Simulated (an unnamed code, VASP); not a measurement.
SiO2: VASP beside the unnamed code

```
CELL_PARAMETERS angstrom
-2.63135 4.11575 4.53148
2.63135 -4.11575 4.53148
2.63135 4.11575 -4.53148
ATOMIC_POSITIONS crystal
Si 0.88662 0.83120 0.05542
Si 0.72422 0.16880 0.55542
Si 0.11338 0.16880 0.94458
Si 0.27578 0.83120 0.44458
O 0.07305 0.82305 0.25000
O 0.92695 0.17695 0.75000
O 0.73575 0.50000 0.73575
O 0.26425 0.00000 0.76425
O 0.26425 0.50000 0.26425
O 0.73575 0.00000 0.23575
O 0.00000 0.00000 0.00000
O 0.50000 0.00000 0.50000
```

Alike in both runs: task single point; functional r2SCAN; k mesh 6 × 6 × 6; occupations gaussian, width 0.02 eV; no spin polarisation.

|  | VASP | unnamed code |
| --- | --- | --- |
| version | VASP 6.6.1 | unnamed code |
| potentials or method | VASP PAW PBE potentials, release 64 (Si, O) | scalar-relativistic, plane waves, PAW |
| plane-wave cutoff (eV) | 520 | 500 |
| valence electrons in the cell | 64 | 64 |

The unnamed code gave:

```
gap on the k mesh at the Fermi level (eV)                     : 6.14
least direct gap on the mesh (eV)                             : 6.15
pressure (GPa)                                                : 1.0
traceless stress, the component that is largest in VASP (GPa) : 0.01
rms of the force components (eV/Å)                            : 0.001
```

**Question.** Which values does VASP return?

**Answer.** gap on the k mesh at the Fermi level (eV): 6.14; least direct gap on the mesh (eV): 6.14; pressure (GPa): 1.2; traceless stress, the component that is largest in VASP (GPa): 0.13; rms of the force components (eV/Å): 0.017.

VASP's potentials were made for PBE, not for r2SCAN. Atom by atom the forces differ by 0.016 eV/Å (rms over components).

Time and hardware:

- unnamed code: 74 s of wall time on 2 threads of an Arm Neoverse V1, started by `dft run input.yaml --threads 2 --pin off --max-ram 5120MiB --backend cpu --events-out ev --progress --plain --runs-dir out`.

Each run was timed once on a shared host, so it is rough. A run may also have computed things that aren't shown. The unnamed code was a development build. These times show the scale of the cost.
